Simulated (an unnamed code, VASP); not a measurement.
Ti: VASP beside the unnamed code

File INCAR:

```
SYSTEM = Ti
PREC = Accurate ; ENCUT = 600
EDIFF = 1E-6 ; ISMEAR = -1
SIGMA = 0.05 ; LREAL = .False.
LASPH = .True. ; NELM = 60
ALGO = Normal ; ISIF = 3
LWAVE = .False. ; LCHARG = .False.
GGA = RP ; IVDW = 12
IBRION = 2 ; NSW = 60
EDIFFG = -0.01
```

The input KPOINTS:

```
Automatic mesh
0
Gamma
  10 10 6
  0 0 0
```

POSCAR

```
Ti
1.0
    2.9500000000      0.0000000000      0.0000000000
   -1.4750000000      2.5547749412      0.0000000000
    0.0000000000      0.0000000000      4.6800000000
Ti
2
Direct
    0.6666666667      0.3333333333      0.7500000000
    0.3333333333      0.6666666667      0.2500000000
```

input.yaml

```yaml
crystal:
  lattice:
    - [2.95, 0.0, 0.0]
    - [-1.475, 2.5547749412, 0.0]
    - [0.0, 0.0, 4.68]
  atoms:
    - { symbol: Ti, position: [0.6666666667, 0.3333333333, 0.75] }
    - { symbol: Ti, position: [0.3333333333, 0.6666666667, 0.25] }
hamiltonian:
  xc: rpbe
  pseudopotentials: { kind: paw }
  dispersion: d3bj
kpoints:
  mp_grid: { grid: [10, 10, 6] }
scf:
  occupations: { method: fermi_dirac, width: 0.05 }
output:
  forces: true
  stress: true
relax:
  f_tol: 0.01
  max_steps: 40
  cell: { stress_tol: 0.05 }
```

Alike in both runs: task relaxation of cell and atoms; functional RPBE; dispersion D3(BJ); k mesh 10 × 10 × 6; occupations fermi-dirac, width 0.05 eV; no spin polarisation.

```csv
,VASP,unnamed code
version,VASP 6.6.1,unnamed code
potentials or method,"VASP PAW PBE potentials, release 64 (Ti_sv)",unnamed-code PAW
plane-wave cutoff (eV),600,420
valence electrons in the cell,24,24
```

The unnamed code gave:

```
relaxed volume (Å³/atom)                                     : 13.02
relaxed cell length with the largest relative difference (Å) : 2.654
```

Task: Estimate VASP's values.

Result: Relaxed volume (Å³/atom): 12.92; relaxed cell length with the largest relative difference (Å): 2.647.

VASP's potentials were made for PBE, not for RPBE.

Noted on VASP's run: the volume moved by over 15 %. Noted on the unnamed code's run: the volume moved by over 15 %; the plane-wave basis is chosen anew once the cell has moved, so the energies of steps on either side of that aren't comparable.

How long it took:

- unnamed code: 14 s of wall time on 2 threads of an Intel Xeon at 2.5 GHz (Skylake/Cascade Lake), started by `dft run input.yaml --threads 2 --pin off --max-ram 5632MiB --backend cpu --events-out ev --progress --plain --runs-dir out`.

Each time is that of a single run on a host shared with other jobs, which can slow it. The unnamed code's time covers its whole relaxation, of 8 steps. The unnamed code was a development build.
